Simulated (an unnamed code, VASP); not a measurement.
**Na2Cd in VASP and in the unnamed code**

Contents of INCAR:

```
SYSTEM = Na2Cd
PREC = Accurate ; ENCUT = 600
EDIFF = 1E-6 ; ISMEAR = 0
SIGMA = 0.1 ; LREAL = .FALSE.
LASPH = .TRUE. ; NELM = 80
ALGO = Fast ; ISIF = 3
LWAVE = .FALSE. ; LCHARG = .FALSE.
GGA = PE ; IBRION = 2
NSW = 100 ; EDIFFG = -0.01
```

KPOINTS

```
regular mesh
0
G
  8 8 8
  0 0 0
```

File POSCAR:

```
Na2Cd
1.0
    0.0000000000      4.5239067664      4.5239067664
    4.5239067664      0.0000000000      4.5239067664
    4.5239067664      4.5239067664      0.0000000000
Na Cd
4 2
Direct
    0.1250000000      0.1250000000      0.1250000000
    0.6250000000      0.1250000000      0.1250000000
    0.1250000000      0.1250000000      0.6250000000
    0.1250000000      0.6250000000      0.1250000000
    0.5000000000      0.5000000000      0.5000000000
    0.7500000000      0.7500000000      0.7500000000
```

Input for the unnamed code:

```yaml
crystal:
  lattice:
    - [0.0, 4.5239067664, 4.5239067664]
    - [4.5239067664, 0.0, 4.5239067664]
    - [4.5239067664, 4.5239067664, 0.0]
  atoms:
    - { symbol: Na, position: [0.125, 0.125, 0.125] }
    - { symbol: Na, position: [0.625, 0.125, 0.125] }
    - { symbol: Na, position: [0.125, 0.125, 0.625] }
    - { symbol: Na, position: [0.125, 0.625, 0.125] }
    - { symbol: Cd, position: [0.5, 0.5, 0.5] }
    - { symbol: Cd, position: [0.75, 0.75, 0.75] }
basis:
  ecutwfc: 420
kpoints:
  mp_grid: { grid: [8, 8, 8] }
hamiltonian:
  xc: pbe
scf:
  occupations: { method: gaussian, width: 0.1 }
output:
  forces: true
  stress: true
  eigenvalues: true
relax:
  adjacent_minimum: "off"
  f_tol: 0.01
  max_steps: 80
  cell: { stress_tol: 0.05 }
```

Alike in both runs: task relaxation of cell and atoms; functional PBE; k mesh 8 × 8 × 8; occupations gaussian, width 0.1 eV; no spin polarisation.

|  | VASP | unnamed code |
| --- | --- | --- |
| version | VASP 6.6.1 | unnamed code |
| potentials or method | VASP PAW PBE potentials, release 64 (Na_pv, Cd) | scalar-relativistic, plane waves, PAW |
| plane-wave cutoff (eV) | 600 | 420 |
| valence electrons in the cell | 52 | 76 |

The unnamed code gave:

| Item | Value |
| --- | --- |
| gap on the k mesh at the Fermi level, each at its own relaxed structure (eV) | none |
| relaxed volume (Å³/atom) | 30.45 |
| relaxed length of the cell vector where the two differ most in proportion (Å) | 6.369 |

Question: What did VASP give for the same quantities?

Answer: gap on the k mesh at the Fermi level, each at its own relaxed structure (eV): none; relaxed volume (Å³/atom): 30.48; relaxed length of the cell vector where the two differ most in proportion (Å): 6.371.

A gap of «none» marks a metal or a gap that the smearing closes. VASP's potentials hold 52 valence electrons a cell and the unnamed code's 76, so a difference there can come from the potentials and not from the codes.

Time and hardware:

|  | VASP | unnamed code |
| --- | --- | --- |
| wall time | not given | 36 s |
| run on | 1 core | 1 thread |
| processor | Intel Xeon Platinum 8488C (Sapphire Rapids) | Arm Neoverse V2 |
| launch command | `mpirun -np 1 vasp_std > vasp.out` | `dft run input.yaml --threads 1 --pin off --max-ram 2560MiB --backend cpu --events-out ev --progress --plain --runs-dir out` |

Each run was timed once on a shared host, so it is rough. The unnamed code's time covers its whole relaxation, of 4 steps. The unnamed code was a development build. These times show the scale of the cost.
